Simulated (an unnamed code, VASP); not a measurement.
# Two plane-wave programs on AlC32

```xyz
33
Lattice="9.8640 0.0000 0.0000 -4.9320 8.5425 0.0000 0.0000 0.0000 12.0000" Properties=species:S:1:pos:R:3 pbc="T T T"
C    -0.0221    0.0119    1.0049
C     1.2111    0.7180    0.9957
C    -1.2547    2.1356    0.9890
C    -0.0177    2.8520    0.9901
C    -2.4881    4.2741    0.9889
C    -1.2501    4.9891    0.9902
C    -3.7148    6.4084    1.0045
C    -2.4830    7.1226    0.9963
C     2.4439    0.0027    0.9934
C     3.6774    0.7153    0.9928
C     1.2065    2.1416    0.9908
C     2.4467    2.8472    0.9920
C    -0.0231    4.2736    0.9902
C     1.2101    4.9856    0.9897
C    -1.2542    6.4047    0.9906
C    -0.0233    7.1263    0.9884
C     4.9054    0.0000    0.9901
C     6.1440    0.7127    0.9885
C     3.6716    2.1353    0.9931
C     4.9090    2.8502    0.9916
C     2.4398    4.2692    0.9950
C     3.6744    4.9797    1.0038
C     1.2065    6.4110    0.9909
C     2.4348    7.1264    1.0009
C     7.3677    0.0087    0.9927
C     8.6072    0.7243    0.9944
C     6.1448    2.1390    0.9882
C     7.3742    2.8484    0.9873
C     4.9116    4.2616    0.9954
C     6.1532    4.9774    0.9935
C     3.6635    6.4070    1.0045
C     4.9181    7.1302    1.0068
Al    4.5127    6.3471    3.1956
```

Alike in both runs: functional PBE; k mesh 2 × 2 × 1; occupations gaussian, width 0.02 eV; collinear spin.

The unnamed code relaxed the structure, and its values are those at the end. VASP's run is a single point on that final structure, the one shown.

|  | VASP | unnamed code |
| --- | --- | --- |
| version | VASP 6.6.1 | unnamed code |
| potentials or method | VASP PAW PBE potentials, release 64 (C, Al) | scalar-relativistic, plane waves, PAW |
| plane-wave cutoff (eV) | 520 | 420 |
| valence electrons in the cell | 131 | 131 |

|  | VASP | unnamed code | unnamed code less VASP |
| --- | --- | --- | --- |
| rms of the force components (eV/Å) | 0.009 | 0.007 | -0.0020 |
| net moment per atom (μB) | 0.00 | 0.00 | 0.000 |

The unnamed code's warnings: filled band counts differ across k points, seeded moment not kept, xc potential rough in thin density.

The k mesh is coarse, so the values compare programs but aren't converged.

Run times:

- unnamed code: 217 s of wall time on 4 threads of an Arm Neoverse V2, started by `dft run input.yaml --threads 4 --pin off --max-ram 10240MiB --backend cpu --events-out ev --progress --plain --runs-dir out`.

Each time is that of a single run on a host shared with other jobs, which can slow it. The unnamed code's time covers its whole relaxation, of 10 steps. The unnamed code was a development build. These times show the scale of the cost.
